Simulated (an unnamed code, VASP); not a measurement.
# Two plane-wave programs on SnO2

INCAR

```
SYSTEM = SnO2
ALGO = Normal ; EDIFF = 1E-6
ENCUT = 520 ; GGA = PS
ISIF = 2 ; ISMEAR = 0
IVDW = 12 ; LASPH = .True.
LCHARG = .False. ; LREAL = .False.
LWAVE = .False. ; NBANDS = 35
NELM = 80 ; PREC = Accurate
SIGMA = 0.05
```

The input KPOINTS:

```
k-points
0
Gamma
  12 12 4
  0 0 0
```

Contents of POSCAR:

```
SnO2
1.0
    3.2573905445      0.0000000000      0.0000000000
   -1.6286952722      2.8209829616      0.0000000000
    0.0000000000      0.0000000000     10.3662620314
Sn O
2 4
Direct
   -0.1948457596      0.0000000000      0.5000000000
    0.1948457596      0.0000000000      0.0000000000
    0.4690545010      0.3333333333      0.4003665319
    0.8642788324      0.3333333333      0.0996334681
    0.1357211676      0.6666666667      0.5996334681
    0.5309454990      0.6666666667      0.9003665319
```

Input for the unnamed code:

```yaml
crystal:
  lattice:
    - [3.2573905445, 0.0, 0.0]
    - [-1.6286952722, 2.8209829616, 0.0]
    - [0.0, 0.0, 10.3662620314]
  atoms:
    - { symbol: Sn, position: [-0.1948457596, 0.0, 0.5] }
    - { symbol: Sn, position: [0.1948457596, 0.0, 0.0] }
    - { symbol: O, position: [0.469054501, 0.3333333333, 0.4003665319] }
    - { symbol: O, position: [0.8642788324, 0.3333333333, 0.0996334681] }
    - { symbol: O, position: [0.1357211676, 0.6666666667, 0.5996334681] }
    - { symbol: O, position: [0.530945499, 0.6666666667, 0.9003665319] }
basis:
  ecutwfc: 520.0
kpoints:
  mp_grid: { grid: [12, 12, 4] }
hamiltonian:
  xc: pbesol
  pseudopotentials: { kind: paw, paw: { folder: soft_1 } }
  dispersion: d3bj
scf:
  occupations: { method: gaussian, width: 0.05 }
output:
  forces: true
  stress: true
  eigenvalues: true
```

Change from the starting cell: mode 1 frozen in at -0.628 Å, equal normal strain along x, y and z +0.0250.

Alike in both runs: task single point; functional PBEsol; dispersion D3(BJ); k mesh 12 × 12 × 4; occupations gaussian, width 0.05 eV; no spin polarisation.

```csv
,VASP,unnamed code
version,VASP 6.6.1,unnamed code
potentials or method,"VASP PAW PBE potentials, release 64 (Sn_d, O)","scalar-relativistic, plane waves, PAW"
plane-wave cutoff (eV),520,520
valence electrons in the cell,52,52
```

```csv
,VASP,unnamed code,unnamed code less VASP
gap on the k mesh at the Fermi level (eV),1.83,1.85,+0.020
least direct gap on the mesh (eV),2.09,2.10,+0.014
pressure (GPa),-9.1,-9.6,-0.52
"traceless stress, the component that is largest in VASP (GPa)",2.49,2.82,+0.329
rms of the force components (eV/Å),0.318,0.342,+0.0243
```

VASP's potentials were made for PBE, not for PBEsol, and the unnamed code warns of the same on its side. Atom by atom the forces differ by 0.025 eV/Å (rms over components).

Run times:

|  | unnamed code | VASP |
| --- | --- | --- |
| wall time | 42 s | not given |
| run on | 2 threads | 1 core |
| processor | Arm Neoverse N1 | Intel Xeon 6975P-C (Granite Rapids) |
| launch command | `dft run input.yaml --threads 2 --pin off --max-ram 4096MiB --backend cpu --events-out ev --progress --plain --runs-dir out` | `mpirun -np 1 vasp_std > vasp.out` |

Each time is that of a single run on a shared host, so it is rough. A time includes anything else that the run computed. The unnamed code was a development build. These times show the scale of the cost.
